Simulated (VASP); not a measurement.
Here is a VASP 6.6.1 calculation.

INCAR

```
SYSTEM = Ti4W
ALGO = Fast
EDIFF = 1E-6
ENCUT = 520
GGA = PE
ISIF = 2
ISMEAR = 0
LASPH = .True.
LCHARG = .False.
LREAL = .False.
LWAVE = .False.
NBANDS = 39
NELM = 100
PREC = Accurate
SIGMA = 0.1
```

KPOINTS

```
k-points
0
Gamma
  12 12 12
  0 0 0
```

POSCAR

```
Ti4W
1.0
    2.2930757713      1.3239079139      4.6272773455
   -2.2930757713      1.3239079139      4.6272773455
    0.0000000000     -2.6478158277      4.6272773455
Ti W
4 1
Direct
    0.8162477259      0.8162477259      0.8162477259
    0.3971991026      0.3971991026      0.3971991026
    0.6028008974      0.6028008974      0.6028008974
    0.1837522741      0.1837522741      0.1837522741
    0.0000000000      0.0000000000      0.0000000000
```

Potentials or basis: VASP PAW PBE potentials, release 64 (Ti_sv, W_sv).

Run with:

```bash
$ cat potpaw_PBE.64/Ti_sv/POTCAR potpaw_PBE.64/W_sv/POTCAR > POTCAR
$ mpirun -np 1 vasp_std > vasp.out
```

**Question.** Predict the largest force.

**Answer.** 0.027 eV/Å.

**Question.** Predict the band gap on the k mesh.

**Answer.** Zero (bands 31 and 32 overlap by 0.86 eV).

**Question.** What does it give for the pressure?

**Answer.** -0.1 GPa.

Forces in eV/Å, atoms in the order of the input:
```
Ti   0.000  0.000 -0.027
Ti   0.000  0.000  0.005
Ti   0.000  0.000 -0.005
Ti   0.000  0.000  0.027
W    0.000  0.000  0.000
```

Caveat: spin-orbit coupling is left out, which moves the levels of the heavy elements.

Timing: the PBE single point behind this (5 atoms in its input) took 48 min on one MPI rank of Intel Xeon Platinum 8259CL (Skylake/Cascade Lake). The host was shared with other jobs, which can slow a run.
